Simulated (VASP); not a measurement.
# NiSb (P6_3/mmc) in VASP: notebook

NiSb is run at these levels: r2SCAN; tasks: single point, relaxation of cell and atoms.

All numbers are computed with VASP 6.6.1; they aren't measurements. Logs are shortened: lines on timing, memory, paths and dates and some standing lists are left out, and cuts for length are marked.

### 1 The cell of the first run

The structure is hexagonal, space group P6_3/mmc (No. 194). Conventional cell: a = 3.926 Å, b = 3.926 Å, c = 5.145 Å, α = 90.00°, β = 90.00°, γ = 120.00°. Sb (site symmetry -6m2) has 6 Ni at 2.61 Å and 6 Sb at 3.43 Å within 3.5 Å. Ni (site symmetry -3m) has 2 Ni at 2.57 Å and 6 Sb at 2.61 Å within 3.4 Å.

### 2 Single point, r2SCAN

POSCAR reads:

```
NiSb
1.0
    3.9255492587      0.0000000000      0.0000000000
   -1.9627746293      3.3996253819      0.0000000000
    0.0000000000      0.0000000000      5.1452991343
Sb Ni
2 2
Direct
    0.3333333333      0.6666666667      0.2500000000
    0.6666666667      0.3333333333      0.7500000000
    0.0000000000      0.0000000000      0.0000000000
    0.0000000000      0.0000000000      0.5000000000
```

INCAR.step1 reads:

```
PREC     = Accurate       # precision mode
ENCUT    = 520            # plane-wave cutoff, eV
ISMEAR   = 0              # smearing method
SIGMA    = 0.1            # smearing width, eV
LREAL    = False          # projectors in reciprocal space
LASPH    = True           # aspherical terms in the spheres
NELM     = 80             # most SCF steps
NBANDS   = 23             # bands
GGA      = PE             # functional
ALGO     = Normal         # electronic algorithm
EDIFF    = 1E-4           # SCF threshold, eV
LWAVE    = True           # write WAVECAR
LCHARG   = False          # write CHGCAR
```

INCAR.step2 reads:

```
PREC     = Accurate       # precision mode
ENCUT    = 520            # plane-wave cutoff, eV
EDIFF    = 1E-6           # SCF threshold, eV
ISMEAR   = 0              # smearing method
SIGMA    = 0.1            # smearing width, eV
LREAL    = False          # projectors in reciprocal space
LASPH    = True           # aspherical terms in the spheres
NELM     = 80             # most SCF steps
ALGO     = Normal         # electronic algorithm
ISIF     = 2              # what is computed and relaxed
LWAVE    = False          # write WAVECAR
LCHARG   = False          # write CHGCAR
METAGGA  = R2SCAN         # meta-GGA
LMIXTAU  = True         
NBANDS   = 23             # bands
ISTART   = 1
```

KPOINTS reads:

```
Automatic mesh
0
Gamma
  6 6 4
```

Potentials or basis: VASP PAW PBE potentials, release 64 (Sb, Ni).

Command:

```bash
$ cat potpaw_PBE.64/Sb/POTCAR potpaw_PBE.64/Ni/POTCAR > POTCAR
$ cp INCAR.step1 INCAR
$ mpirun -np 1 vasp_std > vasp.out
$ cp INCAR.step2 INCAR
$ mpirun -np 1 vasp_std > vasp.out
```

OUTCAR:

```text
PREC = Accurate
   ENCUT = 520
   EDIFF = 1E-6
   ISMEAR = 0
   LREAL = False
   LASPH = True
   NELM = 80
   ISIF = 2
   METAGGA = R2SCAN
   ISTART = 1

 ion  position               nearest neighbor table
   1  0.333  0.667  0.250-   3 2.61   4 2.61   3 2.61   4 2.61   3 2.61   4 2.61   2 3.43   2 3.43
                             2 3.43   2 3.43   2 3.43   2 3.43
   2  0.667  0.333  0.750-   3 2.61   4 2.61   3 2.61   4 2.61   3 2.61   4 2.61   1 3.43   1 3.43
                             1 3.43   1 3.43   1 3.43   1 3.43
   3  0.000  0.000  0.000-   4 2.57   4 2.57   1 2.61   2 2.61   2 2.61   1 2.61   2 2.61   1 2.61

   4  0.000  0.000  0.500-   3 2.57   3 2.57   1 2.61   2 2.61   2 2.61   1 2.61   2 2.61   1 2.61

  LATTYP: Found a hexagonal cell.
 ALAT       =     3.9255492587
 C/A-ratio  =     1.3107208177

  Lattice vectors:

 A1 = (   3.9255492587,   0.0000000000,   0.0000000000)
 A2 = (  -1.9627746293,   3.3996253819,   0.0000000000)
 A3 = (   0.0000000000,   0.0000000000,   5.1452991343)

Analysis of symmetry for initial positions (statically):
=====================================================================
 Subroutine PRICEL returns:
 Original cell was already a primitive cell.

 Routine SETGRP: Setting up the symmetry group for a
 hexagonal supercell.

 Subroutine GETGRP returns: Found 24 space group operations
 (whereof 12 operations were pure point group operations)
 out of a pool of 24 trial point group operations.

The static configuration has the point symmetry D_3d.
 The point group associated with its full space group is D_6h.

Analysis of symmetry for dynamics (positions and initial velocities):
=====================================================================
 Subroutine PRICEL returns:
 Original cell was already a primitive cell.

 Routine SETGRP: Setting up the symmetry group for a
 hexagonal supercell.

 Subroutine GETGRP returns: Found 24 space group operations
 (whereof 12 operations were pure point group operations)
 out of a pool of 24 trial point group operations.

The dynamic configuration has the point symmetry D_3d.
 The point group associated with its full space group is D_6h.

 Subroutine INISYM returns: Found 24 space group operations
 (whereof 12 operations are pure point group operations),
 and found     1 'primitive' translations

----------------------------------------------------------------------------------------

                                     Primitive cell

  volume of cell :      68.6661

  direct lattice vectors                    reciprocal lattice vectors
     3.925549259  0.000000000  0.000000000     0.254741422  0.147075029  0.000000000
    -1.962774629  3.399625382  0.000000000     0.000000000  0.294150057  0.000000000
     0.000000000  0.000000000  5.145299134     0.000000000  0.000000000  0.194352160

  length of vectors
     3.925549259  3.925549259  5.145299134     0.294150057  0.294150057  0.194352160

  position of ions in fractional coordinates (direct lattice)
     0.333333333  0.666666667  0.250000000
     0.666666667  0.333333333  0.750000000
     0.000000000  0.000000000  0.000000000
     0.000000000  0.000000000  0.500000000

  ion indices of the primitive-cell ions
   primitive index   ion index
                 1           1
                 2           2
                 3           3
                 4           4

----------------------------------------------------------------------------------------

 KPOINTS: Automatic mesh

Automatic generation of k-mesh.
 Grid dimensions read from file:
 generate k-points for:    6    6    4

 Generating k-lattice:

  Cartesian coordinates                     Fractional coordinates (reciprocal lattice)
     0.042456904  0.024512505  0.000000000     0.166666667  0.000000000  0.000000000
     0.000000000  0.049025010  0.000000000     0.000000000  0.166666667  0.000000000
     0.000000000  0.000000000  0.048588040     0.000000000  0.000000000  0.250000000

  Length of vectors
     0.049025010  0.049025010  0.048588040

  Shift w.r.t. Gamma in fractional coordinates (k-lattice)
     0.000000000  0.000000000  0.000000000

 Subroutine IBZKPT returns following result:
 ===========================================

 Found     21 irreducible k-points:

 Following reciprocal coordinates:
            Coordinates               Weight
  0.000000  0.000000  0.000000      1.000000
  0.166667  0.000000  0.000000      6.000000
  0.333333 -0.000000  0.000000      6.000000
  0.500000 -0.000000  0.000000      3.000000
  0.166667  0.166667  0.000000      6.000000
  0.333333  0.166667  0.000000     12.000000
[... 13 lines left out ...]
  0.333333  0.166667  0.500000     12.000000
  0.333333  0.333333  0.500000      2.000000
   k-points           NKPTS =     21   k-points in BZ     NKDIM =     21   number of bands    NBANDS=     23
   number of dos      NEDOS =    301   number of ions     NIONS =      4
   total plane-waves  NPLWV =  36000
   dimension x,y,z NGX =    30 NGY =   30 NGZ =   40
   dimension x,y,z NGXF=    60 NGYF=   60 NGZF=   80
   ions per type =               2   2
   NGX,Y,Z   is equivalent  to a cutoff of  12.70, 12.70, 12.92 a.u.
   NGXF,Y,Z  is equivalent  to a cutoff of  25.41, 25.41, 25.85 a.u.
 SYSTEM =  unknown system
   PREC   = accura    normal or accurate (medium, high low for compatibility)
   ISTART =      1    job   : 0-new  1-cont  2-samecut
   ICHARG =      0    charge: 1-file 2-atom 10-const
   ISPIN  =      1    spin polarized calculation?
   LNONCOLLINEAR =      F non collinear calculations
   LSORBIT =      F    spin-orbit coupling
   LASPH  =      T    aspherical Exc in radial PAW
   ENCUT  =  520.0 eV  38.22 Ry    6.18 a.u.   7.30  7.30  9.57*2*pi/ulx,y,z
   NELM   =     80;   NELMIN=  2; NELMDL=  0     # of ELM steps
   EDIFF  = 0.1E-05   stopping-criterion for ELM
   LREAL  =      F    real-space projection
   EDIFFG = 0.1E-04   stopping-criterion for IOM
   NSW    =      0    number of steps for IOM
   IBRION =     -1    ionic relax: 0-MD 1-quasi-New 2-CG
   NFREE  =      0    steps in history (QN), initial steepest desc. (CG)
   ISIF   =      2    stress and relaxation
   ISYM   =      2    0-nonsym 1-usesym 2-fastsym
   POTIM  = 0.5000    time-step for ionic-motion
   TEBEG  =    0.0;   TEEND  =   0.0 temperature during run
   PSTRESS=    0.0 pullay stress
   NELECT =      30.0000    total number of electrons
   NUPDOWN=      -1.0000    fix difference up-down
   EMIN   =  10.00;   EMAX   =-10.00  energy-range for DOS
   EFERMI =   0.00;   METHOD = LEGACY
   ISMEAR =     0;   SIGMA  =   0.10  broadening in eV -4-tet -1-fermi 0-gaus
   EFERMI_NEDOS =   21; number of points for ismear=-14 and -15
   IALGO  =     38    algorithm
   IMIX   =      4    mixing-type and parameters
     AMIX     =   0.40;   BMIX     =  1.00
     AMIX_MAG =   1.60;   BMIX_MAG =  1.00
  volume/ion in A,a.u.               =      17.17       115.85
  Fermi-wavevector in a.u.,A,eV,Ry     =   1.242228  2.347470 20.995554  1.543130
  Thomas-Fermi vector in A             =   2.376591
   LORBIT       =      0    0 simple, 1 ext, 2 COOP (PROOUT), +10 PAW based schemes
   METAGGA = R2SCAN    functional components
   LHFCALC =     F    Hartree Fock is set to
   AEXX    =    0.0000 exact exchange contribution
   IVDW    =     0    specifies the selected vdW correction
   LEPSILON=     F    determine dielectric tensor
   LRPA    =     F    only Hartree local field effects (RPA)
 non-spin polarized calculation
 Gauss-broadening in eV      SIGMA  =   0.10
  energy-cutoff  :      520.00
  volume of cell :       68.67
 maximum number of plane-waves:      1868
 NGX is ok and might be reduce to    30

 number of electron      30.0000032 magnetization

 Free energy of the ion-electron system (eV)
  ---------------------------------------------------
  ext. energy  EPLUGINS =         0.00000000
  ---------------------------------------------------
  free energy    TOTEN  =       -76.34280064 eV

  energy without entropy =      -76.32852065  energy(sigma->0) =      -76.33566065

 E-fermi :  10.0048     XC(G=0): -12.2485

 val. band max:        9.9484345198   @ k =   0.1667   0.0000   0.5000
 cond. band min:      10.0311462609   @ k =   0.3333   0.1667   0.2500
 fundamental gap:      0.0827117411
 Fermi energy:        10.0048475090

 k-point     1 :       0.0000    0.0000    0.0000
  band No.  band energies     occupation
      1      -3.6229      2.00000
      2       1.1782      2.00000
      3       3.3103      2.00000
      4       5.8230      2.00000
      5       5.8231      2.00000
      6       6.6410      2.00000
[... 15 lines left out ...]
     22      16.6968      0.00000
     23      18.2361      0.00000

 k-point     2 :       0.1667    0.0000    0.0000
  band No.  band energies     occupation
      1      -3.2569      2.00000
      2       1.1484      2.00000
      3       3.7197      2.00000
      4       5.6745      2.00000
      5       5.9011      2.00000
      6       6.4654      2.00000
[... 15 lines left out ...]
     22      17.0631      0.00000
     23      17.3051      0.00000

 k-point     3 :       0.3333   -0.0000    0.0000
  band No.  band energies     occupation
      1      -2.2086      2.00000
      2       0.7596      2.00000
      3       4.4505      2.00000
      4       4.8746      2.00000
      5       6.0973      2.00000
      6       6.2788      2.00000
[... 15 lines left out ...]
     22      16.1885      0.00000
     23      19.3045      0.00000

 k-point     4 :       0.5000   -0.0000    0.0000
  band No.  band energies     occupation
      1      -0.9821      2.00000
      2      -0.2329      2.00000
      3       3.7349      2.00000
      4       6.2077      2.00000
      5       6.2269      2.00000
      6       6.4883      2.00000
[... 15 lines left out ...]
     22      16.1526      0.00000
     23      21.7250      0.00000

 k-point     5 :       0.1667    0.1667    0.0000
  band No.  band energies     occupation
      1      -2.5479      2.00000
      2       0.9798      2.00000
      3       4.5029      2.00000
      4       5.2779      2.00000
      5       5.4926      2.00000
      6       6.0165      2.00000
[... 356 lines left out ...]
 k-point    19 :       0.1667    0.1667    0.5000
  band No.  band energies     occupation
      1      -1.2255      2.00000
      2      -1.2255      2.00000
      3       4.8782      2.00000
      4       4.8782      2.00000
      5       6.3304      2.00000
      6       6.3304      2.00000
[... 15 lines left out ...]
     22      16.7718      0.00000
     23      19.4237      0.00000

 k-point    20 :       0.3333    0.1667    0.5000
  band No.  band energies     occupation
      1      -0.3500      2.00000
      2      -0.3500      2.00000
      3       3.7352      2.00000
      4       3.7352      2.00000
      5       5.7757      2.00000
      6       5.7757      2.00000
[... 15 lines left out ...]
     22      18.1091      0.00000
     23      19.1301      0.00000

 k-point    21 :       0.3333    0.3333    0.5000
  band No.  band energies     occupation
      1       0.0080      2.00000
      2       0.0080      2.00000
      3       4.0918      2.00000
      4       4.0918      2.00000
      5       4.5413      2.00000
      6       4.5413      2.00000
[... 15 lines left out ...]
     22      18.1440      0.00000
     23      18.6823      0.00000

------------------------ aborting loop because EDIFF is reached ----------------------------------------

  FORCE on cell =-STRESS in cart. coord.  units (eV):
  Direction    XX          YY          ZZ          XY          YZ          ZX
  --------------------------------------------------------------------------------------
  -------------------------------------------------------------------------------------
  Total       -0.0502009     -0.0502009      0.0094042     -0.0000000     -0.0000000     -0.0000000
  in kB       -1.1713312     -1.1713312      0.2194269     -0.0000000     -0.0000000     -0.0000000
  external PRESSURE =      -0.7077452 kB  Pullay stress =       0.0000000 kB

 VOLUME and BASIS-vectors are now :
 -----------------------------------------------------------------------------
  energy-cutoff  :      520.00
  volume of cell :       68.67
      direct lattice vectors                 reciprocal lattice vectors
     3.925549259  0.000000000  0.000000000     0.254741422  0.147075029  0.000000000
    -1.962774629  3.399625382  0.000000000     0.000000000  0.294150057  0.000000000
     0.000000000  0.000000000  5.145299134     0.000000000  0.000000000  0.194352160

 POSITION                                       TOTAL-FORCE (eV/Angst)
 -----------------------------------------------------------------------------------
     -0.00000      2.26642      1.28632        -0.000000      0.000000      0.000000
      1.96277      1.13321      3.85897        -0.000000     -0.000000      0.000000
      0.00000      0.00000      0.00000         0.000000      0.000000      0.000000
      0.00000      0.00000      2.57265         0.000000      0.000000      0.000000
 -----------------------------------------------------------------------------------
    total drift:                               -0.000000      0.000000     -0.000000

  FREE ENERGIE OF THE ION-ELECTRON SYSTEM (eV)
  ---------------------------------------------------
  free  energy   TOTEN  =       -76.3428006440 eV

  energy  without entropy=      -76.3285206532  energy(sigma->0) =      -76.33566065
```

Wall time 91 s (1 thread of Intel Xeon 6975P-C (Granite Rapids), shared host); peak memory 0.2 GiB.

Results:

```yaml
Free_energy: -76.3428 eV
Pressure: -0.1 GPa
Band_gap_on_the_k_mesh: zero (bands 15 and 16 overlap by 3.58 eV)
```

Stress tensor (GPa, compression positive):
```
-0.12  0.00  0.00
 0.00 -0.12  0.00
 0.00  0.00  0.02
```

Levels at points of the mesh, in eV from the Fermi level:
```csv
k point,band 11,band 12,band 13,band 14,band 15,band 16,band 17,band 18,band 19,band 20
"(0.00, 0.00, 0.00)",-1.51,-1.51,-0.21,0.50,0.50,2.49,2.49,3.51,4.18,5.71
"(0.50, 0.00, 0.00)",-2.32,-2.04,-1.77,-1.59,-1.51,-0.35,1.05,3.61,4.05,5.47
"(0.00, 0.00, 0.50)",-2.33,-2.33,0.25,0.25,2.07,2.07,2.07,2.07,5.48,5.48
"(0.50, 0.00, 0.50)",-2.15,-2.15,-2.04,-2.04,0.10,0.10,1.75,1.75,5.41,5.41
```

Caveat: the PAW data sets were made with another functional, which shifts forces and pressure a little; spin-orbit coupling is left out, which moves the levels of the heavy elements.

### 3 Single point, r2SCAN, collinear spin, ferromagnetic start

This run uses another cell than the first one, of 19.10 Å³/atom.

POSCAR reads:

```
NiSb
1.0
    4.0580431739      0.0000000000      0.0000000000
   -2.0290215869      3.5143684783      0.0000000000
    0.0000000000      0.0000000000      5.3557148603
Sb Ni
2 2
Direct
    0.3333333333      0.6666666667      0.2500000000
    0.6666666667      0.3333333333      0.7500000000
    0.0000000000      0.0000000000      0.0000000000
    0.0000000000      0.0000000000      0.5000000000
```

INCAR.step1 reads:

```
PREC = Accurate
ENCUT = 520
ISMEAR = 0
SIGMA = 0.1
LREAL = F
LASPH = T
NELM = 150
ISPIN = 2
MAGMOM = 0 0 2 2
LMAXMIX = 4
NBANDS = 27
GGA = PE
ALGO = Normal
EDIFF = 1E-4
LWAVE = T
LCHARG = F
```

INCAR.step2 reads:

```
PREC = Accurate
ENCUT = 520
EDIFF = 1E-6
ISMEAR = 0
SIGMA = 0.1
LREAL = F
LASPH = T
NELM = 150
ALGO = Normal
ISIF = 2
LWAVE = F
LCHARG = F
ISPIN = 2
MAGMOM = 0 0 2 2
LORBIT = 11
LMAXMIX = 4
METAGGA = R2SCAN
LMIXTAU = T
NBANDS = 27
ISTART = 1
```

KPOINTS is that of step 2.

Potentials or basis: VASP PAW PBE potentials, release 64 (Sb, Ni).

Command:

```bash
$ cat potpaw_PBE.64/Sb/POTCAR potpaw_PBE.64/Ni/POTCAR > POTCAR
$ cp INCAR.step1 INCAR
$ mpirun -np 1 vasp_std > vasp.out
$ cp INCAR.step2 INCAR
$ mpirun -np 1 vasp_std > vasp.out
```

It took 3.3 min on 1 thread of Intel Xeon 6975P-C (Granite Rapids), shared host; peak memory 0.25 GiB.

The run converged. Its results:

| Item | Value |
| --- | --- |
| Free energy | -76.0737 eV |
| Pressure | -10.0 GPa |
| Band gap on the k mesh | zero (filled and empty bands overlap) |
| Net moment | 0.00 μB per cell |
| Valence electrons inside the program's atomic spheres | Sb 2.36; Ni 9.25 |

Stress tensor (GPa, compression positive):
```
-10.13   0.00   0.00
  0.00 -10.13   0.00
  0.00   0.00  -9.80
```

Levels at points of the mesh, in eV from the Fermi level:
Spin up:
```csv
k point,band 11,band 12,band 13,band 14,band 15,band 16,band 17,band 18,band 19,band 20
"(0.00, 0.00, 0.00)",-1.24,-1.24,-0.15,0.54,0.54,2.31,2.31,3.50,3.67,4.95
"(0.50, 0.00, 0.00)",-1.90,-1.67,-1.45,-1.31,-1.24,-0.41,0.98,3.60,3.64,5.45
"(0.00, 0.00, 0.50)",-1.91,-1.91,0.00,0.00,1.91,1.91,1.91,1.91,5.16,5.16
"(0.50, 0.00, 0.50)",-1.76,-1.76,-1.68,-1.68,0.22,0.22,1.51,1.51,5.03,5.03
```
Spin down:
| k point | band 11 | band 12 | band 13 | band 14 | band 15 | band 16 | band 17 | band 18 | band 19 | band 20 |
| --- | --- | --- | --- | --- | --- | --- | --- | --- | --- | --- |
| (0.00, 0.00, 0.00) | -1.24 | -1.24 | -0.15 | 0.54 | 0.54 | 2.31 | 2.31 | 3.50 | 3.67 | 4.95 |
| (0.50, 0.00, 0.00) | -1.90 | -1.67 | -1.45 | -1.31 | -1.24 | -0.41 | 0.98 | 3.60 | 3.64 | 5.45 |
| (0.00, 0.00, 0.50) | -1.91 | -1.91 | 0.00 | 0.00 | 1.91 | 1.91 | 1.91 | 1.91 | 5.16 | 5.16 |
| (0.50, 0.00, 0.50) | -1.76 | -1.76 | -1.68 | -1.68 | 0.22 | 0.22 | 1.51 | 1.51 | 5.03 | 5.03 |

Caveat: the cell stands under tension; the moments typed at the start vanished in this run; the PAW data sets were made with another functional, which shifts forces and pressure a little; spin-orbit coupling is left out, which moves the levels of the heavy elements.

(Part 1 of 2 ends here.)

The gap in the log of VASP goes by the Fermi energy; the results here count the filled bands.